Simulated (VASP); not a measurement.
# Hf (Im-3m) in VASP: a series of runs

Runs on Hf. Level: PBEsol. Tasks: single point.

All numbers are computed with VASP 6.6.1; they aren't measurements. Logs are shortened: lines on timing, memory, paths and dates and some standing lists are left out, and cuts for length are marked.

## (1) The cell of the first run

It takes space group Im-3m (No. 229, cubic). Conventional cell: a = 2.964 Å, b = 2.964 Å, c = 2.964 Å, α = 90.00°, β = 90.00°, γ = 90.00°. Hf (site symmetry m-3m) has 14 Hf at 2.57 to 2.96 Å within 3.4 Å.

This isn't the form of Hf at room conditions, which is hcp.

## (2) Single point, PBEsol

Input file INCAR:

```
PREC = Accurate
ENCUT = 500
EDIFF = 1E-6
ISMEAR = -1
SIGMA = 0.08
LREAL = F
LASPH = T
NELM = 120
ALGO = Normal
ISIF = 2
LWAVE = F
LCHARG = F
GGA = PS
NBANDS = 11
GGA_COMPAT = F
```

Input file KPOINTS:

```
regular mesh
0
Gamma
  18 18 18
```

Input file POSCAR:

```
Hf
1.0
   -1.4818501553      1.4818501553      1.4818501553
    1.4818501553     -1.4818501553      1.4818501553
    1.4818501553      1.4818501553     -1.4818501553
Hf
1
Direct
    0.0000000000      0.0000000000      0.0000000000
```

Potentials or basis: VASP PAW PBE potentials, release 64 (Hf_pv).

Run with:

```console
$ cat potpaw_PBE.64/Hf_pv/POTCAR > POTCAR
$ mpirun -np 1 vasp_std > vasp.out
```

OUTCAR:

```text
PREC = Accurate
   ENCUT = 500
   EDIFF = 1E-6
   ISMEAR = -1
   LREAL = F
   LASPH = T
   NELM = 120
   ISIF = 2
   GGA = PS

 ion  position               nearest neighbor table
   1  0.000  0.000  0.000-

  LATTYP: Found a body centered cubic cell.
 ALAT       =     2.9637003106

  Lattice vectors:

 A1 = (  -1.4818501553,   1.4818501553,   1.4818501553)
 A2 = (   1.4818501553,  -1.4818501553,   1.4818501553)
 A3 = (   1.4818501553,   1.4818501553,  -1.4818501553)

Analysis of symmetry for initial positions (statically):
=====================================================================
 Subroutine PRICEL returns:
 Original cell was already a primitive cell.

 Routine SETGRP: Setting up the symmetry group for a
 body centered cubic supercell.

 Subroutine GETGRP returns: Found 48 space group operations
 (whereof 48 operations were pure point group operations)
 out of a pool of 48 trial point group operations.

The static configuration has the point symmetry O_h .

Analysis of symmetry for dynamics (positions and initial velocities):
=====================================================================
 Subroutine PRICEL returns:
 Original cell was already a primitive cell.

 Routine SETGRP: Setting up the symmetry group for a
 body centered cubic supercell.

 Subroutine GETGRP returns: Found 48 space group operations
 (whereof 48 operations were pure point group operations)
 out of a pool of 48 trial point group operations.

The dynamic configuration has the point symmetry O_h .

 Subroutine INISYM returns: Found 48 space group operations
 (whereof 48 operations are pure point group operations),
 and found     1 'primitive' translations

----------------------------------------------------------------------------------------

                                     Primitive cell

  volume of cell :      13.0159

  direct lattice vectors                    reciprocal lattice vectors
    -1.481850155  1.481850155  1.481850155     0.000000000  0.337416032  0.337416032
     1.481850155 -1.481850155  1.481850155     0.337416032  0.000000000  0.337416032
     1.481850155  1.481850155 -1.481850155     0.337416032  0.337416032  0.000000000

  length of vectors
     2.566639758  2.566639758  2.566639758     0.477178329  0.477178329  0.477178329

  position of ions in fractional coordinates (direct lattice)
     0.000000000  0.000000000  0.000000000

  ion indices of the primitive-cell ions
   primitive index   ion index
                 1           1

----------------------------------------------------------------------------------------

 KPOINTS: regular mesh

Automatic generation of k-mesh.
 Grid dimensions read from file:
 generate k-points for:   18   18   18

 Generating k-lattice:

  Cartesian coordinates                     Fractional coordinates (reciprocal lattice)
     0.000000000  0.018745335  0.018745335     0.055555556  0.000000000  0.000000000
     0.018745335  0.000000000  0.018745335     0.000000000  0.055555556  0.000000000
     0.018745335  0.018745335  0.000000000     0.000000000  0.000000000  0.055555556

  Length of vectors
     0.026509907  0.026509907  0.026509907

  Shift w.r.t. Gamma in fractional coordinates (k-lattice)
     0.000000000  0.000000000  0.000000000

 Subroutine IBZKPT returns following result:
 ===========================================

 Found    195 irreducible k-points:

 Following reciprocal coordinates:
            Coordinates               Weight
  0.000000  0.000000  0.000000      1.000000
  0.055556  0.000000  0.000000     12.000000
  0.111111  0.000000  0.000000     12.000000
  0.166667  0.000000  0.000000     12.000000
  0.222222  0.000000  0.000000     12.000000
  0.277778  0.000000  0.000000     12.000000
[... 16 lines left out ...]
  0.333333  0.111111  0.000000     48.000000
  0.388889  0.111111  0.000000     48.000000
 [... further k-points ...]
   k-points           NKPTS =    195   k-points in BZ     NKDIM =    195   number of bands    NBANDS=     11
   number of dos      NEDOS =    301   number of ions     NIONS =      1
   total plane-waves  NPLWV =   8000
   dimension x,y,z NGX =    20 NGY =   20 NGZ =   20
   dimension x,y,z NGXF=    40 NGYF=   40 NGZF=   40
   ions per type =               1
   NGX,Y,Z   is equivalent  to a cutoff of  12.95, 12.95, 12.95 a.u.
   NGXF,Y,Z  is equivalent  to a cutoff of  25.91, 25.91, 25.91 a.u.
 SYSTEM =  unknown system
   PREC   = accura    normal or accurate (medium, high low for compatibility)
   ISTART =      0    job   : 0-new  1-cont  2-samecut
   ICHARG =      2    charge: 1-file 2-atom 10-const
   ISPIN  =      1    spin polarized calculation?
   LNONCOLLINEAR =      F non collinear calculations
   LSORBIT =      F    spin-orbit coupling
   LASPH  =      T    aspherical Exc in radial PAW
   ENCUT  =  500.0 eV  36.75 Ry    6.06 a.u.   4.68  4.68  4.68*2*pi/ulx,y,z
   NELM   =    120;   NELMIN=  2; NELMDL= -5     # of ELM steps
   EDIFF  = 0.1E-05   stopping-criterion for ELM
   LREAL  =      F    real-space projection
   EDIFFG = 0.1E-04   stopping-criterion for IOM
   NSW    =      0    number of steps for IOM
   IBRION =     -1    ionic relax: 0-MD 1-quasi-New 2-CG
   NFREE  =      0    steps in history (QN), initial steepest desc. (CG)
   ISIF   =      2    stress and relaxation
   ISYM   =      2    0-nonsym 1-usesym 2-fastsym
   POTIM  = 0.5000    time-step for ionic-motion
   TEBEG  =    0.0;   TEEND  =   0.0 temperature during run
   PSTRESS=    0.0 pullay stress
   NELECT =      10.0000    total number of electrons
   NUPDOWN=      -1.0000    fix difference up-down
   EMIN   =  10.00;   EMAX   =-10.00  energy-range for DOS
   EFERMI =   0.00;   METHOD = LEGACY
   ISMEAR =    -1;   SIGMA  =   0.08  broadening in eV -4-tet -1-fermi 0-gaus
   EFERMI_NEDOS =   21; number of points for ismear=-14 and -15
   IALGO  =     38    algorithm
   IMIX   =      4    mixing-type and parameters
     AMIX     =   0.40;   BMIX     =  1.00
     AMIX_MAG =   1.60;   BMIX_MAG =  1.00
  volume/ion in A,a.u.               =      13.02        87.84
  Fermi-wavevector in a.u.,A,eV,Ry     =   1.499399  2.833453 30.588581  2.248197
  Thomas-Fermi vector in A             =   2.611034
   LORBIT       =      0    0 simple, 1 ext, 2 COOP (PROOUT), +10 PAW based schemes
   GGA     = PS    functional components
   LHFCALC =     F    Hartree Fock is set to
   AEXX    =    0.0000 exact exchange contribution
   IVDW    =     0    specifies the selected vdW correction
   LEPSILON=     F    determine dielectric tensor
   LRPA    =     F    only Hartree local field effects (RPA)
 non-spin polarized calculation
  energy-cutoff  :      500.00
  volume of cell :       13.02
 maximum number of plane-waves:       370
   NGX =  9   NGY =  9   NGZ =  9

 number of electron      10.0000002 magnetization

 Free energy of the ion-electron system (eV)
  ---------------------------------------------------
  ext. energy  EPLUGINS =         0.00000000
  ---------------------------------------------------
  free energy    TOTEN  =        -8.24523354 eV

  energy without entropy =       -8.23324798  energy(sigma->0) =       -8.23924076

 E-fermi :   8.7760     XC(G=0): -14.1290

 val. band max:        8.7501436396   @ k =  -0.4444   0.4444   0.1667
 cond. band min:       8.8014966573   @ k =  -0.2778   0.2778   0.1111
 fundamental gap:      0.0513530177
 Fermi energy:         8.7759836565

 k-point     1 :       0.0000    0.0000    0.0000
  band No.  band energies     occupation
      1     -18.8937      2.00000
      2     -18.8937      2.00000
      3     -18.8937      2.00000
      4       0.6706      2.00000
      5      10.3760      0.00000
      6      10.3760      0.00000
      7      10.3760      0.00000
      8      15.0349      0.00000
      9      15.0349      0.00000
     10      23.5843      0.00000
     11      24.9712      0.00000

 k-point     2 :       0.0556    0.0000    0.0000
  band No.  band energies     occupation
      1     -19.0487      2.00000
      2     -18.9345      2.00000
      3     -18.8963      2.00000
      4       0.9145      2.00000
      5      10.2080      0.00000
      6      10.3269      0.00000
      7      10.6026      0.00000
      8      14.7079      0.00000
      9      15.0158      0.00000
     10      23.5841      0.00000
     11      25.2146      0.00000

 k-point     3 :       0.1111    0.0000    0.0000
  band No.  band energies     occupation
      1     -19.4784      2.00000
      2     -19.0505      2.00000
      3     -18.9038      2.00000
      4       1.5874      2.00000
      5       9.7575      0.00001
      6      10.1213      0.00000
      7      11.2734      0.00000
      8      14.1333      0.00000
      9      14.9848      0.00000
     10      23.5833      0.00000
     11      25.8800      0.00000

 k-point     4 :       0.1667    0.0000    0.0000
  band No.  band energies     occupation
      1     -20.0950      2.00000
      2     -19.2237      2.00000
      3     -18.9155      2.00000
      4       2.5131      2.00000
      5       9.1436      0.02000
      6       9.7273      0.00001
      7      12.3624      0.00000
      8      13.8976      0.00000
      9      15.0021      0.00000
     10      23.5820      0.00000
     11      26.7402      0.00000

 k-point     5 :       0.2222    0.0000    0.0000
  band No.  band energies     occupation
      1     -20.7953      2.00000
      2     -19.4292      2.00000
      3     -18.9301      2.00000
      4       3.3830      2.00000
      5       8.4834      1.94970
      6       9.4444      0.00047
      7      13.8284      0.00000
      8      14.1311      0.00000
      9      15.1271      0.00000
     10      23.5797      0.00000
     11      27.2411      0.00000
[... 211 lines left out ...]
 k-point    21 :       0.2222    0.1111    0.0000
  band No.  band energies     occupation
      1     -21.5598      2.00000
      2     -19.7222      2.00000
      3     -19.1121      2.00000
      4       4.4540      2.00000
      5       7.8951      1.99997
      6       9.0302      0.07999
      7      13.7878      0.00000
      8      16.3820      0.00000
      9      16.6263      0.00000
     10      23.5741      0.00000
     11      27.1213      0.00000

 k-point    22 :       0.2778    0.1111    0.0000
  band No.  band energies     occupation
      1     -22.0760      2.00000
      2     -19.9614      2.00000
      3     -19.1361      2.00000
      4       4.4245      2.00000
      5       7.4579      2.00000
      6       9.8911      0.00000
      7      14.4180      0.00000
      8      16.7351      0.00000
      9      18.6108      0.00000
     10      23.5668      0.00000
     11      25.8470      0.00000

 k-point    23 :       0.3333    0.1111    0.0000
  band No.  band energies     occupation
      1     -22.4781      2.00000
      2     -20.1532      2.00000
      3     -19.1545      2.00000
      4       4.1551      2.00000
      5       7.1394      2.00000
      6      11.0614      0.00000
      7      15.0227      0.00000
      8      17.0625      0.00000
      9      20.5728      0.00000
     10      23.5577      0.00000
     11      24.8419      0.00000

 k-point    24 :       0.3889    0.1111    0.0000
  band No.  band energies     occupation
      1     -22.7327      2.00000
      2     -20.2764      2.00000
      3     -19.1662      2.00000
      4       3.9196      2.00000
      5       6.9443      2.00000
      6      12.1252      0.00000
      7      15.1629      0.00000
      8      17.5407      0.00000
      9      22.2452      0.00000
     10      23.5496      0.00000
     11      24.1456      0.00000

 [... further k-points ...]

------------------------ aborting loop because EDIFF is reached ----------------------------------------

  FORCE on cell =-STRESS in cart. coord.  units (eV):
  Direction    XX          YY          ZZ          XY          YZ          ZX
  --------------------------------------------------------------------------------------
  -------------------------------------------------------------------------------------
  Total        9.6797661      9.6797661      9.6797661      0.0000000      0.0000000      0.0000000
  in kB     1191.5234174   1191.5234174   1191.5234174      0.0000000      0.0000000      0.0000000
  external PRESSURE =    1191.5234174 kB  Pullay stress =       0.0000000 kB

 VOLUME and BASIS-vectors are now :
 -----------------------------------------------------------------------------
  energy-cutoff  :      500.00
  volume of cell :       13.02
      direct lattice vectors                 reciprocal lattice vectors
    -1.481850155  1.481850155  1.481850155     0.000000000  0.337416032  0.337416032
     1.481850155 -1.481850155  1.481850155     0.337416032  0.000000000  0.337416032
     1.481850155  1.481850155 -1.481850155     0.337416032  0.337416032  0.000000000

 POSITION                                       TOTAL-FORCE (eV/Angst)
 -----------------------------------------------------------------------------------
      0.00000      0.00000      0.00000        -0.000000      0.000000      0.000000
 -----------------------------------------------------------------------------------
    total drift:                                0.000000      0.000000      0.000000

  FREE ENERGIE OF THE ION-ELECTRON SYSTEM (eV)
  ---------------------------------------------------
  free  energy   TOTEN  =        -8.2452335424 eV

  energy  without entropy=       -8.2332479815  energy(sigma->0) =       -8.23924076
```

It took 20 s on 1 thread of Intel Xeon 8481C, shared host; peak memory 0.15 GiB.

Results:

```yaml
Free_energy: -8.2452 eV
Pressure: 119.2 GPa
Band_gap_on_the_k_mesh: zero (bands 5 and 6 overlap by 2.76 eV)
```

Caveat: the cell stands under pressure; the PAW data sets were made with another functional, which shifts forces and pressure a little; spin-orbit coupling is left out, which moves the levels of the heavy elements.

## (3) Single point, PBEsol

Input file INCAR:

```
ALGO = Normal
EDIFF = 1E-6
ENCUT = 500
GGA = PS
GGA_COMPAT = False
ISIF = 2
ISMEAR = -1
LASPH = True
LCHARG = True
LELF = True
LREAL = False
LVHAR = True
LWAVE = False
NBANDS = 11
NELM = 120
PREC = Accurate
SIGMA = 0.08
```

Input file KPOINTS:

```
k-points
0
Gamma
  18 18 18
```

Input file POSCAR:

```
Hf
1.0
   -1.4820885752      1.4820885752      1.4820885752
    1.4820885752     -1.4820885752      1.4820885752
    1.4820885752      1.4820885752     -1.4820885752
Hf
1
Direct
    0.0000000000      0.0000000000      0.0000000000
```

Potentials or basis: VASP PAW PBE potentials, release 64 (Hf_pv).

Run with:

```console
$ cat potpaw_PBE.64/Hf_pv/POTCAR > POTCAR
$ mpirun -np 1 vasp_std > vasp.out
```

Run time: 22 s. Hardware: 1 thread of Intel Xeon 8481C, shared host; peak memory 0.15 GiB.

Results (log left out):

| Property | Result |
| --- | --- |
| Free energy | -8.2499 eV |
| Pressure | 118.9 GPa |
| Band gap on the k mesh | zero (bands 5 and 6 overlap by 2.76 eV) |

Levels at points of the mesh, in eV from the Fermi level:
```
           k point  band 3  band 4  band 5  band 6  band 7  band 8
(0.00, 0.00, 0.00)  -27.67   -8.11    1.60    1.60    1.60    6.26
(0.50, 0.00, 0.00)  -27.76   -5.61   -2.15    5.26    6.76    8.36
(0.50, 0.50, 0.50)  -30.33   -5.98   -5.98   11.76   11.76   11.76
```

Caveat: the cell stands under pressure; the PAW data sets were made with another functional, which shifts forces and pressure a little; spin-orbit coupling is left out, which moves the levels of the heavy elements.

The gap in the log of VASP goes by the Fermi energy; the results here count the filled bands.